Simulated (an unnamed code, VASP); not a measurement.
Given: the input of a run of VASP 6.6.1 on CaF2.

Contents of INCAR:

```
SYSTEM = CaF2
ALGO = Normal
EDIFF = 1E-6
ENCUT = 600
GGA = PS
GGA_COMPAT = .FALSE.
ISIF = 2
ISMEAR = -1
LASPH = .TRUE.
LCHARG = .TRUE.
LELF = .TRUE.
LREAL = .FALSE.
LVHAR = .TRUE.
LWAVE = .FALSE.
NBANDS = 19
NELM = 120
PREC = Accurate
SIGMA = 0.05
```

KPOINTS

```
k-points
0
G
  8 8 8
  0 0 0
```

Contents of POSCAR:

```
CaF2
1.0
    0.0000000000      2.7126705887      2.7126705887
    2.7126705887      0.0000000000      2.7126705887
    2.7126705887      2.7126705887      0.0000000000
Ca F
1 2
Direct
    0.0000000000      0.0000000000      0.0000000000
    0.7500000000      0.7500000000      0.7500000000
    0.2500000000      0.2500000000      0.2500000000
```

Potentials or basis: VASP PAW PBE potentials, release 64 (Ca_sv, F).

The run is started by

```bash
$ cat potpaw_PBE.64/Ca_sv/POTCAR potpaw_PBE.64/F/POTCAR > POTCAR
$ mpirun -np 1 vasp_std > vasp.out
```

Q: Translate it to the unnamed code. Potentials there: all-electron LAPW, scalar-relativistic.

A: As run (the cutoff follows the program's own potentials):

The input input.yaml:

```yaml
crystal:
  lattice:
    - [0.0, 2.7126705887, 2.7126705887]
    - [2.7126705887, 0.0, 2.7126705887]
    - [2.7126705887, 2.7126705887, 0.0]
  atoms:
    - { symbol: Ca, position: [0.0, 0.0, 0.0] }
    - { symbol: F, position: [0.75, 0.75, 0.75] }
    - { symbol: F, position: [0.25, 0.25, 0.25] }
kpoints:
  mp_grid: { grid: [8, 8, 8] }
scf:
  occupations: { method: fermi_dirac, width: 0.05 }
hamiltonian:
  xc: pbesol
  pseudopotentials: { kind: all_electron, lapw: { basis_error: 0.002 } }
output:
  forces: true
  stress: true
  eigenvalues: true
```

Potentials or basis: all-electron LAPW, scalar-relativistic.

Launch:

```console
$ dft run input.yaml --threads 2 --pin off --max-ram 6144MiB --backend cpu --events-out ev --progress --plain --runs-dir out
```

Both were run:

|  | VASP | unnamed code | unnamed code less VASP |
| --- | --- | --- | --- |
| gap on the k mesh at the Fermi level (eV) | 7.21 | 7.22 | +0.012 |
| least direct gap on the mesh (eV) | 7.47 | 7.48 | +0.011 |
| pressure (GPa) | 0.0 | -0.2 | -0.28 |

VASP's potentials were made for PBE, not for PBEsol. The unnamed code ran all-electron here, and VASP with PAW potentials.

Cost of the runs:

- unnamed code: 5.5 s of wall time on 2 threads of an AMD EPYC 7R43 (Zen 3), started by `dft run input.yaml --threads 2 --pin off --max-ram 6144MiB --backend cpu --events-out ev --progress --plain --runs-dir out`.

Each run was timed once on a host shared with other jobs, which can slow it. A run may also have computed things that aren't shown. The unnamed code was a development build.
